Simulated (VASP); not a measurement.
# IrAu (P6_3/mmc) in VASP: relaxation of cell and atoms with PBE

Aim: the relaxation of cell and atoms of IrAu with PBE.

All numbers are computed with VASP 6.6.1; they aren't measurements. Logs are shortened: lines on timing, memory, paths and dates and some standing lists are left out, and cuts for length are marked.

### 1 The cell of the first run

It takes space group P6_3/mmc (No. 194, hexagonal). The conventional cell has a = 4.744 Å, b = 4.744 Å, c = 3.927 Å, α = 90.00°, β = 90.00°, γ = 120.00°. Ir (site symmetry -6m2) has 12 Au at 2.91 to 4.02 Å and 8 Ir at 3.37 to 3.93 Å within 4.1 Å. Au (site symmetry -3m) has 2 Au at 1.96 Å within 2.6 Å.

The cell was generated, and may not be a known phase.

### 2 Relaxation of cell and atoms, PBE

Input file INCAR:

```
ALGO = Normal
EDIFF = 1E-7
EDIFFG = -0.04
ENCUT = 560
GGA = PE
GGA_COMPAT = False
IBRION = 2
ISIF = 3
ISMEAR = 0
LASPH = True
LCHARG = False
LREAL = False
LWAVE = False
NELM = 120
NELMIN = 4
NSW = 90
PREC = Accurate
SIGMA = 0.1
```

Input file KPOINTS:

```
k-points
0
Gamma
  6 6 4
```

Input file POSCAR:

```
IrAu
1.0
    4.7444877600      0.0000000000      0.0000000000
   -2.3722438800      4.1088469300      0.0000000000
    0.0000000000      0.0000000000      3.9270752300
Ir Au
2 2
Direct
    0.3333333300      0.6666666700      0.2500000000
    0.6666666700      0.3333333300      0.7500000000
    0.0000000000      0.0000000000      0.0000000000
    0.0000000000      0.0000000000      0.5000000000
```

Potentials or basis: VASP PAW PBE potentials, release 64 (Ir_sv_GW, Au_sv_GW).

Run with:

```console
cat potpaw_PBE.64/Ir_sv_GW/POTCAR potpaw_PBE.64/Au_sv_GW/POTCAR > POTCAR
mpirun -np 1 vasp_std > vasp.out
```

OUTCAR:

```text
EDIFF = 1E-7
   EDIFFG = -0.04
   ENCUT = 560
   GGA = PE
   IBRION = 2
   ISIF = 3
   ISMEAR = 0
   LASPH = True
   LREAL = False
   NELM = 120
   NELMIN = 4
   NSW = 90
   PREC = Accurate

 ion  position               nearest neighbor table
   1  0.333  0.667  0.250-   3 2.91   4 2.91   3 2.91   4 2.91   3 2.91   4 2.91
   2  0.667  0.333  0.750-   3 2.91   4 2.91   3 2.91   4 2.91   3 2.91   4 2.91
   3  0.000  0.000  0.000-   4 1.96   4 1.96   1 2.91   2 2.91   2 2.91   1 2.91   2 2.91   1 2.91

   4  0.000  0.000  0.500-   3 1.96   3 1.96   1 2.91   2 2.91   2 2.91   1 2.91   2 2.91   1 2.91

  LATTYP: Found a hexagonal cell.
 ALAT       =     4.7444877600
 C/A-ratio  =     0.8277132177

  Lattice vectors:

 A1 = (   4.7444877600,   0.0000000000,   0.0000000000)
 A2 = (  -2.3722438800,   4.1088469300,   0.0000000000)
 A3 = (   0.0000000000,   0.0000000000,   3.9270752300)

Analysis of symmetry for initial positions (statically):
=====================================================================
 Subroutine PRICEL returns:
 Original cell was already a primitive cell.

 Routine SETGRP: Setting up the symmetry group for a
 hexagonal supercell.

 Subroutine GETGRP returns: Found 24 space group operations
 (whereof 12 operations were pure point group operations)
 out of a pool of 24 trial point group operations.

The static configuration has the point symmetry D_3d.
 The point group associated with its full space group is D_6h.

Analysis of symmetry for dynamics (positions and initial velocities):
=====================================================================
 Subroutine PRICEL returns:
 Original cell was already a primitive cell.

 Routine SETGRP: Setting up the symmetry group for a
 hexagonal supercell.

 Subroutine GETGRP returns: Found 24 space group operations
 (whereof 12 operations were pure point group operations)
 out of a pool of 24 trial point group operations.

The dynamic configuration has the point symmetry D_3d.
 The point group associated with its full space group is D_6h.

 Subroutine INISYM returns: Found 24 space group operations
 (whereof 12 operations are pure point group operations),
 and found     1 'primitive' translations

----------------------------------------------------------------------------------------

                                     Primitive cell

  volume of cell :      76.5559

  direct lattice vectors                    reciprocal lattice vectors
     4.744487760  0.000000000  0.000000000     0.210770909  0.121688641  0.000000000
    -2.372243880  4.108846930  0.000000000     0.000000000  0.243377282  0.000000000
     0.000000000  0.000000000  3.927075230     0.000000000  0.000000000  0.254642435

  length of vectors
     4.744487760  4.744487762  3.927075230     0.243377283  0.243377282  0.254642435

  position of ions in fractional coordinates (direct lattice)
     0.333333330  0.666666670  0.250000000
     0.666666670  0.333333330  0.750000000
     0.000000000  0.000000000  0.000000000
     0.000000000  0.000000000  0.500000000

  ion indices of the primitive-cell ions
   primitive index   ion index
                 1           1
                 2           2
                 3           3
                 4           4

----------------------------------------------------------------------------------------

 KPOINTS: k-points

Automatic generation of k-mesh.
 Grid dimensions read from file:
 generate k-points for:    6    6    4

 Generating k-lattice:

  Cartesian coordinates                     Fractional coordinates (reciprocal lattice)
     0.035128485  0.020281440  0.000000000     0.166666667 -0.000000000  0.000000000
     0.000000000  0.040562880  0.000000000     0.000000000  0.166666667  0.000000000
     0.000000000  0.000000000  0.063660609     0.000000000  0.000000000  0.250000000

  Length of vectors
     0.040562880  0.040562880  0.063660609

  Shift w.r.t. Gamma in fractional coordinates (k-lattice)
     0.000000000  0.000000000  0.000000000

 Subroutine IBZKPT returns following result:
 ===========================================

 Found     21 irreducible k-points:

 Following reciprocal coordinates:
            Coordinates               Weight
  0.000000  0.000000  0.000000      1.000000
  0.166667  0.000000  0.000000      6.000000
  0.333333  0.000000  0.000000      6.000000
  0.500000  0.000000  0.000000      3.000000
  0.166667  0.166667  0.000000      6.000000
  0.333333  0.166667  0.000000     12.000000
[... 13 lines left out ...]
  0.333333  0.166667  0.500000     12.000000
  0.333333  0.333333  0.500000      2.000000
   k-points           NKPTS =     21   k-points in BZ     NKDIM =     21   number of bands    NBANDS=     43
   number of dos      NEDOS =    301   number of ions     NIONS =      4
   total plane-waves  NPLWV =  48000
   dimension x,y,z NGX =    40 NGY =   40 NGZ =   30
   dimension x,y,z NGXF=    80 NGYF=   80 NGZF=   60
   ions per type =               2   2
   NGX,Y,Z   is equivalent  to a cutoff of  14.02, 14.02, 12.70 a.u.
   NGXF,Y,Z  is equivalent  to a cutoff of  28.03, 28.03, 25.40 a.u.
 SYSTEM =  unknown system
   PREC   = accura    normal or accurate (medium, high low for compatibility)
   ISTART =      0    job   : 0-new  1-cont  2-samecut
   ICHARG =      2    charge: 1-file 2-atom 10-const
   ISPIN  =      1    spin polarized calculation?
   LNONCOLLINEAR =      F non collinear calculations
   LSORBIT =      F    spin-orbit coupling
   LASPH  =      T    aspherical Exc in radial PAW
   ENCUT  =  560.0 eV  41.16 Ry    6.42 a.u.   9.15  9.15  7.58*2*pi/ulx,y,z
   NELM   =    120;   NELMIN=  4; NELMDL= -5     # of ELM steps
   EDIFF  = 0.1E-06   stopping-criterion for ELM
   LREAL  =      F    real-space projection
   EDIFFG = -.4E-01   stopping-criterion for IOM
   NSW    =     90    number of steps for IOM
   IBRION =      2    ionic relax: 0-MD 1-quasi-New 2-CG
   NFREE  =      1    steps in history (QN), initial steepest desc. (CG)
   ISIF   =      3    stress and relaxation
   ISYM   =      2    0-nonsym 1-usesym 2-fastsym
   POTIM  = 0.5000    time-step for ionic-motion
   TEBEG  =    0.0;   TEEND  =   0.0 temperature during run
   PSTRESS=    0.0 pullay stress
   NELECT =      72.0000    total number of electrons
   NUPDOWN=      -1.0000    fix difference up-down
   EMIN   =  10.00;   EMAX   =-10.00  energy-range for DOS
   EFERMI =   0.00;   METHOD = LEGACY
   ISMEAR =     0;   SIGMA  =   0.10  broadening in eV -4-tet -1-fermi 0-gaus
   EFERMI_NEDOS =   21; number of points for ismear=-14 and -15
   IALGO  =     38    algorithm
   IMIX   =      4    mixing-type and parameters
     AMIX     =   0.40;   BMIX     =  1.00
     AMIX_MAG =   1.60;   BMIX_MAG =  1.00
  volume/ion in A,a.u.               =      19.14       129.16
  Fermi-wavevector in a.u.,A,eV,Ry     =   1.603957  3.031040 35.003427  2.572679
  Thomas-Fermi vector in A             =   2.700538
   LORBIT       =      0    0 simple, 1 ext, 2 COOP (PROOUT), +10 PAW based schemes
   GGA     = PE    functional components
   LHFCALC =     F    Hartree Fock is set to
   AEXX    =    0.0000 exact exchange contribution
   IVDW    =     0    specifies the selected vdW correction
   LEPSILON=     F    determine dielectric tensor
   LRPA    =     F    only Hartree local field effects (RPA)
 conjugate gradient relaxation of ions
 non-spin polarized calculation
 Gauss-broadening in eV      SIGMA  =   0.10
  energy-cutoff  :      560.00
  volume of cell :       76.56
 maximum number of plane-waves:      2324
 NGX is ok and might be reduce to    40

--------------------------------------- Ionic step        1  -------------------------------------------

 number of electron      72.0000006 magnetization

 Free energy of the ion-electron system (eV)
  ---------------------------------------------------
  ext. energy  EPLUGINS =         0.00000000
  ---------------------------------------------------
  free energy    TOTEN  =        -6.70994435 eV

  energy without entropy =       -6.65614597  energy(sigma->0) =       -6.68304516

------------------------ aborting loop because EDIFF is reached ----------------------------------------

  FORCE on cell =-STRESS in cart. coord.  units (eV):
  Direction    XX          YY          ZZ          XY          YZ          ZX
  --------------------------------------------------------------------------------------
  -------------------------------------------------------------------------------------
  Total       -9.8270871     -9.8270871    104.7876037      0.0000000     -0.0000000      0.0000000
  in kB     -205.6633357   -205.6633358   2193.0168934      0.0000000     -0.0000000      0.0000000
  external PRESSURE =     593.8967406 kB  Pullay stress =       0.0000000 kB
[... 25 lines left out ...]
--------------------------------------- Ionic step        2  -------------------------------------------

 number of electron      72.0000124 magnetization

 E-fermi :   1.9620     XC(G=0):  -9.3435

 val. band max:        1.9473773000   @ k =   0.5000   0.0000   0.5000
 cond. band min:       1.9822294464   @ k =   0.3333   0.3333   0.0000
 fundamental gap:      0.0348521464
 Fermi energy:         1.9620415483

 k-point     1 :       0.0000    0.0000    0.0000
  band No.  band energies     occupation
      1    -105.3495      2.00000
      2    -104.5865      2.00000
      3     -89.6009      2.00000
      4     -89.5872      2.00000
      5     -56.4598      2.00000
      6     -56.4598      2.00000
[... 1024 lines left out ...]
  FREE ENERGIE OF THE ION-ELECTRON SYSTEM (eV)
  ---------------------------------------------------
  free  energy   TOTEN  =       -15.5744187989 eV

  energy  without entropy=      -15.5285061930  energy(sigma->0) =      -15.55146250

 E-fermi :   4.8024     XC(G=0): -11.2503

 val. band max:        4.8018870038   @ k =   0.1667   0.0000   0.2500
 cond. band min:       4.8068342541   @ k =   0.3333   0.3333   0.0000
 fundamental gap:      0.0049472504
 Fermi energy:         4.8023808476

 k-point     1 :       0.0000    0.0000    0.0000
  band No.  band energies     occupation
      1    -100.7112      2.00000
      2    -100.6825      2.00000
      3     -86.3016      2.00000
      4     -86.3004      2.00000
      5     -52.3638      2.00000
      6     -51.9402      2.00000
[... 955 lines left out ...]
     42       6.6412      0.00000
     43      15.8761      0.00000

[... ionic steps 4 to 11 ...]

--------------------------------------- Ionic step       12  -------------------------------------------

 number of electron      72.0000038 magnetization

------------------------ aborting loop because EDIFF is reached ----------------------------------------
[... 71 lines left out ...]
--------------------------------------- Ionic step       14  -------------------------------------------

 number of electron      72.0000028 magnetization

 Free energy of the ion-electron system (eV)
  ---------------------------------------------------
  ext. energy  EPLUGINS =         0.00000000
  ---------------------------------------------------
  free energy    TOTEN  =       -19.20348514 eV

  energy without entropy =      -19.16927944  energy(sigma->0) =      -19.18638229

 E-fermi :   7.6028     XC(G=0): -12.5941

 val. band max:        7.6020453666   @ k =   0.1667   0.0000   0.0000
 cond. band min:       7.6379842705   @ k =   0.5000   0.0000   0.2500
 fundamental gap:      0.0359389039
 Fermi energy:         7.6028485075

 k-point     1 :       0.0000    0.0000    0.0000
  band No.  band energies     occupation
      1     -98.4974      2.00000
      2     -98.4882      2.00000
      3     -83.7985      2.00000
      4     -83.7971      2.00000
      5     -49.8948      2.00000
      6     -49.7937      2.00000
[... 986 lines left out ...]
  FREE ENERGIE OF THE ION-ELECTRON SYSTEM (eV)
  ---------------------------------------------------
  free  energy   TOTEN  =       -19.2034851380 eV

  energy  without entropy=      -19.1692794365  energy(sigma->0) =      -19.18638229

 reached required accuracy - stopping structural energy minimisation
```

Run time: 26 min. Hardware: 1 thread of Intel Xeon Platinum 8259CL at 2.50GHz (Skylake/Cascade Lake), shared host; peak memory 0.26 GiB.

What came out:

- Free energy: -19.2035 eV
- Relaxed volume: 18.63 Å³/atom
- Relaxed cell: a = 3.991 Å, b = 3.991 Å, c = 5.400 Å, α = 90.00°, β = 90.00°, γ = 120.00°
- Space group after relaxing (to 0.1 Å): P6_3/mmc (No. 194)
- Pressure after relaxing: 0.0 GPa
- Band gap on the k mesh: zero (bands 36 and 37 overlap by 0.93 eV)

Final structure:
```cif
data_structure
_symmetry_space_group_name_H-M 'P 1'
_symmetry_Int_Tables_number 1
_cell_length_a 3.9912
_cell_length_b 3.9912
_cell_length_c 5.4003
_cell_angle_alpha 90.000
_cell_angle_beta 90.000
_cell_angle_gamma 120.000
_cell_volume 74.50
loop_
_atom_site_label
_atom_site_type_symbol
_atom_site_fract_x
_atom_site_fract_y
_atom_site_fract_z
_atom_site_occupancy
Ir1 Ir 0.33333 0.66667 0.25000 1
Ir2 Ir 0.66667 0.33333 0.75000 1
Au1 Au 0.00000 0.00000 0.00000 1
Au2 Au 0.00000 0.00000 0.50000 1
```

Levels at points of the mesh, in eV from the Fermi level:
| k point | band 32 | band 33 | band 34 | band 35 | band 36 | band 37 | band 38 | band 39 | band 40 | band 41 |
| --- | --- | --- | --- | --- | --- | --- | --- | --- | --- | --- |
| (0.00, 0.00, 0.00) | -1.04 | -0.36 | 0.26 | 0.26 | 0.81 | 0.81 | 0.96 | 1.15 | 8.65 | 8.65 |
| (0.50, 0.00, 0.00) | -1.39 | -0.89 | -0.51 | -0.42 | 0.21 | 0.40 | 0.94 | 2.40 | 2.88 | 3.65 |
| (0.00, 0.00, 0.50) | -1.06 | -0.74 | -0.74 | 0.54 | 0.54 | 0.54 | 0.54 | 7.29 | 7.29 | 9.20 |
| (0.50, 0.00, 0.50) | -1.57 | -0.76 | -0.76 | -0.29 | -0.29 | -0.08 | -0.08 | 1.58 | 1.58 | 7.02 |

Caveat: the k points lie up to 0.30 Å⁻¹ apart in the final cell, too coarse for converged energies and pressures of a metal; a cell axis changed by over 15 % at a fixed basis, so the end point is rough; spin-orbit coupling is left out, which moves the levels of the heavy elements.

The gap in the log of VASP goes by the Fermi energy; the results here count the filled bands.